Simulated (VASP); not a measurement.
Write the native input for VASP 6.6.1 that does the following.

* Task: single point
* Functional: PBE0
* Potentials or basis: VASP PAW PBE potentials, release 64 (Sn_d, S)
* Cutoff: 400 eV
* k mesh: 6 × 6 × 4
* Occupations: gaussian, width 0.01 eV
* Spin: no spin polarisation
* Dipole correction: no
* Grid for exact exchange (PRECFOCK): Normal
* Further INCAR settings: ALGO = Normal; EDIFF = 1e-06; NBANDS = 20
* Share of exact exchange: 0.25

SnS2:

```
CELL_PARAMETERS angstrom
3.66863 0.00000 0.00000
-1.83431 3.17712 0.00000
0.00000 0.00000 5.80963
ATOMIC_POSITIONS crystal
Sn 0.00000 0.00000 0.00000
S 0.33333 0.66667 0.25447
S 0.66667 0.33333 0.74553
```

The input as run:

POSCAR

```
SnS2
1.0
    3.6686266267      0.0000000000      0.0000000000
   -1.8343133133      3.1771238557      0.0000000000
    0.0000000000      0.0000000000      5.8096313574
Sn S
1 2
Direct
    0.0000000000      0.0000000000      0.0000000000
    0.3333333333      0.6666666667      0.2544694042
    0.6666666667      0.3333333333      0.7455305958
```

INCAR.step1

```
ALGO = Normal
EDIFF = 1E-5
ENCUT = 400
GGA = PE
GGA_COMPAT = F
ISIF = 2
ISMEAR = 0
LASPH = T
LREAL = F
LWAVE = T
NBANDS = 20
NELM = 120
PREC = Accurate
SIGMA = 0.01
```

INCAR.step2

```
AEXX = 0.25
ALGO = Normal
EDIFF = 1E-6
ENCUT = 400
GGA = PE
GGA_COMPAT = F
ISIF = 2
ISMEAR = 0
ISTART = 1
LASPH = T
LCHARG = T
LELF = T
LHFCALC = T
LREAL = F
LVHAR = T
LWAVE = F
NBANDS = 20
NELM = 120
PREC = Accurate
PRECFOCK = Normal
SIGMA = 0.01
```

KPOINTS

```
k-points
0
Gamma
  6 6 4
```

Potentials or basis: VASP PAW PBE potentials, release 64 (Sn_d, S).

Launch:

```bash
$ cat potpaw_PBE.64/Sn_d/POTCAR potpaw_PBE.64/S/POTCAR > POTCAR
$ cp INCAR.step1 INCAR
$ mpirun -np 1 vasp_std > vasp.out
$ cp INCAR.step2 INCAR
$ mpirun -np 1 vasp_std > vasp.out
```

Results of the run:

```
Pressure               : -1.2 GPa
Largest force          : 0.540 eV/Å
Band gap on the k mesh : 2.90 eV (least direct gap 3.38 eV)
```

Caveat: the PAW data sets were made with another functional, which shifts forces and pressure a little; spin-orbit coupling is left out, which moves the levels of the heavy elements; this functional lacks dispersion, which binds layers or chains, so the pressure and a relaxed spacing across them are unreliable.

Run time: 76 min on 1 thread of Oxide Virtual Turin-like Processor, with other jobs on the host, peak memory 0.15 GiB.
